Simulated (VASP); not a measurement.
Runs of VASP 6.6.1 on CoO. The structure is that of space group Fm-3m (No. 225), or close to it. The cells are those of the table. 

| level | potentials or basis | cell | cutoff (eV) | gap on the mesh (eV) | pressure (GPa) | moment (μB) |
| --- | --- | --- | --- | --- | --- | --- |
| revPBE+D3(BJ)+U | VASP PAW PBE potentials, release 64 (Co_sv, O) | a = 3.051, b = 3.021 Å, angles 120.3, 120.0, 90.0°, 2 atoms | 700 | none | -7.5 | 3.00 |
| revPBE+D3(BJ)+U | VASP PAW PBE potentials, release 64 (Co, O) | a = 3.009, b = 2.981 Å, angles 120.3, 120.0, 90.0°, 2 atoms | 520 | none | 19.7 | 3.00 |
| revPBE+D4+U | VASP PAW PBE potentials, release 64 (Co, O) | a = 3.063, b = 3.033 Å, angles 120.3, 120.0, 90.0°, 2 atoms | 600 | none | (a) | 3.00 |
| PBE+D3(BJ)+U | VASP PAW PBE potentials, release 64 (Co, O) | a = 3.049, b = 3.020 Å, angles 120.3, 120.0, 90.0°, 2 atoms | 600 | none | (b) | 3.00 |
| revPBE+D3(BJ)+U | VASP PAW PBE potentials, release 64 (Co, O) | a = 3.011, b = 2.996 Å, angles 120.1, 120.0, 90.0°, 2 atoms | 520 | none | 97.7 | 3.00 |

Alike in all rows: task single point; spin collinear, ferromagnetic start; Co d U = 3.3 eV; k mesh 10 × 10 × 10; smearing gaussian 0.05 eV.

Question: Fill in the values left out.

Answer: (a) -7.8; (b) -8.2.

Caveats: a cell with one magnetic atom can't hold antiferromagnetic order, which such compounds often take; the PAW data sets were made with another functional, which shifts forces and pressure a little (at least some runs); the cell stands under tension (at least some runs); the stress differs along the axes, from -11 to -6 GPa (at least some runs); the cell stands under pressure (at least some runs); the stress differs along the axes, from 93 to 100 GPa (at least some runs).

A gap of «none» marks levels without a gap at the run's occupations.

The runs don't all hold the same shells in valence.

Wall time of the runs with 2 atoms in the input: revPBE+D3(BJ)+U single point (3 runs), 6 to 21 min each; PBE+D3(BJ)+U single point, 7.8 min; revPBE+D4+U single point, 9.1 min. They ran on one MPI rank of various AMD EPYC and Intel Xeon processors. Launch command: `mpirun -np 1 vasp_std > vasp.out`. The times give a sense of scale, and aren't a controlled comparison. The hosts were shared with other jobs, which can slow a run.
